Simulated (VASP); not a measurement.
Be2CN:

```
Be C N
1.0
     2.80422    0.00000    0.00000
    -1.40211    2.42853    0.00000
     0.00000    0.00000    4.64490
Be C N
2 1 1
Cartesian
  0.0000 0.0000 0.0000
  0.0000 1.6190 2.3997
  0.0000 0.0000 1.7460
  0.0000 1.6190 4.0972
```

| Quantity | Value |
| --- | --- |
| Program | VASP 6.6.1 |
| Task | relaxation of cell and atoms |
| Functional | PBE |
| Potentials or basis | VASP PAW PBE potentials, release 64 (Be, C, N) |
| Cutoff | 600 eV |
| k mesh | 6 × 6 × 4 |
| Occupations | gaussian, width 0.1 eV |
| Spin | no spin polarisation |

At the start: pressure 9.9 GPa; volume 7.91 Å³/atom.

How do energy, volume and symmetry change on relaxing?

Over 46 steps the energy falls by 192.8 meV/atom and the volume is 7.82 Å³/atom (-1.1 %); space group P-6m2 (No. 187, to 0.05 Å).

Step by step:
| step | energy change (eV) | largest force (eV/Å) | pressure (GPa) | volume (Å³) |
| --- | --- | --- | --- | --- |
| 1 | 0.0000 | 2.0911 | 9.89 | 31.63 |
| 3 | -0.3795 | 0.7372 | -6.36 | 35.00 |
| 5 | -0.4628 | 0.3243 | 1.07 | 33.21 |
| 7 | -0.4724 | 0.1221 | -0.30 | 33.32 |
| 9 | -0.4758 | 0.1651 | -0.11 | 33.25 |
| 11 | -0.4779 | 0.0757 | 0.22 | 33.14 |
| 13 | -0.4811 | 0.2182 | 0.10 | 33.24 |
| 15 | -0.4822 | 0.2079 | 0.03 | 33.27 |
| 17 | -0.4905 | 0.2376 | -0.34 | 33.41 |
| 19 | -0.4678 | 1.4218 | -3.16 | 33.83 |
| 21 | -0.5200 | 1.1321 | -2.66 | 33.74 |
| 23 | -0.5236 | 1.0751 | -2.34 | 33.70 |
| 25 | -0.5243 | 1.0692 | -2.51 | 33.72 |
| 27 | -0.5264 | 1.0517 | -2.51 | 33.71 |
| 29 | -0.5354 | 0.9748 | -2.52 | 33.67 |
| 31 | -0.5648 | 0.6925 | -2.47 | 33.51 |
| 33 | -0.6074 | 0.3480 | -1.13 | 32.89 |
| 35 | -0.6670 | 0.3309 | -0.60 | 32.31 |
| 37 | -0.5950 | 1.5564 | 11.16 | 29.53 |
| 39 | -0.7472 | 0.4153 | 3.70 | 30.64 |
| 41 | -0.7618 | 0.3182 | 0.54 | 31.17 |
| 43 | -0.7681 | 0.0878 | -0.11 | 31.31 |
| 45 | -0.7708 | 0.0665 | 0.08 | 31.32 |
| 46 | -0.7714 | 0.0250 | 0.38 | 31.29 |

Final structure:
```
Be C N
1.0
     3.03559    0.00000    0.00000
    -1.51780    2.62890    0.00000
     0.00000    0.00000    3.92125
Be C N
2 1 1
Direct
  0.00000 0.00000 0.94301
  0.33333 0.66667 0.44450
  0.00000 0.00000 0.44361
  0.33333 0.66667 0.94348
```

Caveat: the k points lie up to 0.40 Å⁻¹ apart in the final cell.

Run time: the PBE cell relaxation behind this (4 atoms in its input) took 3.9 min of wall time on one MPI rank of Intel Xeon 6975P-C. Launch command: `mpirun -np 1 vasp_std > vasp.out`. The host was shared with other jobs, which can slow a run.
